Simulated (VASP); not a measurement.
# CuO: relaxation of cell and atoms with PBEsol

Crystal: CuO.

```
CELL_PARAMETERS angstrom
1.99097 -2.15355 0.00000
1.99097 2.15355 0.00000
0.00000 0.00000 5.15593
ATOMIC_POSITIONS crystal
Cu 0.50000 0.00000 0.00000
Cu 0.00000 0.50000 0.50000
O 0.50000 0.50000 0.25000
O 0.50000 0.50000 0.75000
```

```yaml
Program: VASP 6.6.1
Task: relaxation of cell and atoms
Functional: PBEsol
Potentials_or_basis: VASP PAW PBE potentials, release 64 (Cu, O)
Cutoff: 600 eV
k_mesh: 9 × 9 × 5
Occupations: fermi-dirac, width 0.05 eV
Spin: no spin polarisation
Target_pressure: 30 GPa
Dipole_correction: no
Further_INCAR_settings: ALGO = Normal; EDIFF = 1e-06; IBRION = 2; EDIFFG = -0.02; NSW = 80; ISIF = 3
```

```yaml
Relaxed_volume: 8.58 Å³/atom
Relaxed_cell: a = 2.752 Å, b = 2.752 Å, c = 5.143 Å, α = 90.00°, β = 90.00°, γ = 118.16°
Space_group_after_relaxing_to_0.1_Å: Cccm (No. 66)
Energy_change_on_relaxing_the_run_minimises_the_enthalpy: +169.8 meV/atom
Ionic_steps: 39
Pressure_after_relaxing: 30.1 GPa
Band_gap_on_the_k_mesh: zero (bands 17 and 18 overlap by 0.49 eV)
```

Stress tensor (GPa, compression positive):
```
30.14  0.00  0.00
 0.00 30.04  0.00
 0.00  0.00 30.04
```

The path:
| step | energy change (eV) | largest force (eV/Å) | pressure (GPa) | volume (Å³) |
| --- | --- | --- | --- | --- |
| 1 | 0.0000 | 0.0000 | -5.44 | 44.21 |
| 2 | 3.7052 | 0.0000 | 132.19 | 30.34 |
| 3 | 0.3367 | 0.0000 | 27.02 | 37.96 |
| 4 | 0.3849 | 0.0000 | 29.27 | 37.69 |
| 5 | 0.4080 | 0.0000 | 30.28 | 37.57 |
| 6 | 0.4131 | 0.0000 | 30.28 | 37.27 |
| 7 | 0.5807 | 0.0000 | 31.53 | 36.23 |
| 8 | 0.4903 | 0.0000 | 30.99 | 36.64 |
| 9 | 0.4940 | 0.0000 | 30.85 | 36.62 |
| 10 | 0.4344 | 0.0000 | 28.11 | 36.93 |
| 11 | 0.4397 | 0.0000 | 28.28 | 36.90 |
| 12 | 0.4371 | 0.0000 | 28.26 | 36.91 |
| 13 | 0.4331 | 0.0000 | 28.18 | 36.91 |
| 14 | 0.4252 | 0.0000 | 27.75 | 36.93 |
| 15 | 0.4101 | 0.0000 | 27.04 | 36.94 |
| 16 | 0.3841 | 0.0000 | 25.57 | 36.91 |
| 17 | 0.3586 | 0.0000 | 22.63 | 36.66 |
| 18 | 0.5673 | 0.0000 | 18.01 | 35.36 |
| 19 | 0.3654 | 0.0000 | 21.45 | 36.46 |
| 20 | 0.3913 | 0.0000 | 20.13 | 36.20 |
| 21 | 0.3814 | 0.0000 | 20.55 | 36.28 |
| 22 | 0.3845 | 0.0000 | 20.29 | 36.26 |
| 23 | 0.3945 | 0.0000 | 20.52 | 36.17 |
| 24 | 0.4189 | 0.0000 | 20.12 | 36.00 |
| 25 | 0.4882 | 0.0000 | 19.88 | 35.62 |
| 26 | 0.4405 | 0.0000 | 19.98 | 35.87 |
| 27 | 0.4569 | 0.0000 | 20.96 | 35.75 |
| 28 | 0.5098 | 0.0000 | 23.77 | 35.37 |
| 29 | 0.6342 | 0.0000 | 29.99 | 34.63 |
| 30 | 0.6388 | 0.0000 | 30.06 | 34.60 |
| 31 | 0.6481 | 0.0000 | 30.66 | 34.55 |
| 32 | 0.6500 | 0.0000 | 30.51 | 34.54 |
| 33 | 0.6564 | 0.0000 | 30.75 | 34.49 |
| 34 | 0.6713 | 0.0000 | 30.85 | 34.38 |
| 35 | 0.7096 | 0.0000 | 30.72 | 34.18 |
| 36 | 0.6923 | 0.0000 | 30.58 | 34.26 |
| 37 | 0.6935 | 0.0000 | 30.80 | 34.26 |
| 38 | 0.6727 | 0.0000 | 29.69 | 34.37 |
| 39 | 0.6794 | 0.0000 | 30.07 | 34.33 |

Final structure:
```yaml
crystal:
  lattice:
    - [1.41389, -2.36058, 0.00000]
    - [1.41389, 2.36058, 0.00000]
    - [0.00000, 0.00000, 5.14312]
  atoms:
    - { symbol: Cu, position: [0.50000, 0.00000, 0.00000] }
    - { symbol: Cu, position: [0.00000, 0.50000, 0.50000] }
    - { symbol: O, position: [0.50000, 0.50000, 0.25000] }
    - { symbol: O, position: [0.50000, 0.50000, 0.75000] }
```

Levels at points of the mesh, in eV from the Fermi level:
```tsv
k point	band 14	band 15	band 16	band 17	band 18	band 19	band 20	band 21
(0.00, 0.00, 0.00)	-2.80	-2.48	-2.13	0.10	1.25	2.36	7.54	8.47
```

Run time: 14 min on 1 thread of Intel(R) Xeon(R) Platinum 8559C (Emerald Rapids), with other jobs on the host, peak memory 0.23 GiB.

Caveat: the cell is relaxed towards a set pressure, so the run minimises the enthalpy, not the energy; the volume moved by over 15 % at a fixed basis, so the end points are rough; semilocal functionals underestimate gaps, and a narrow one can read as zero; the PAW data sets were made with another functional, which shifts forces and pressure a little; semilocal functionals often make such compounds metallic where correlation or magnetic order opens a gap, which also shifts bond lengths. With open d or f shells a metallic result of PBEsol can be an artefact of self-interaction; +U or a hybrid may open a gap.
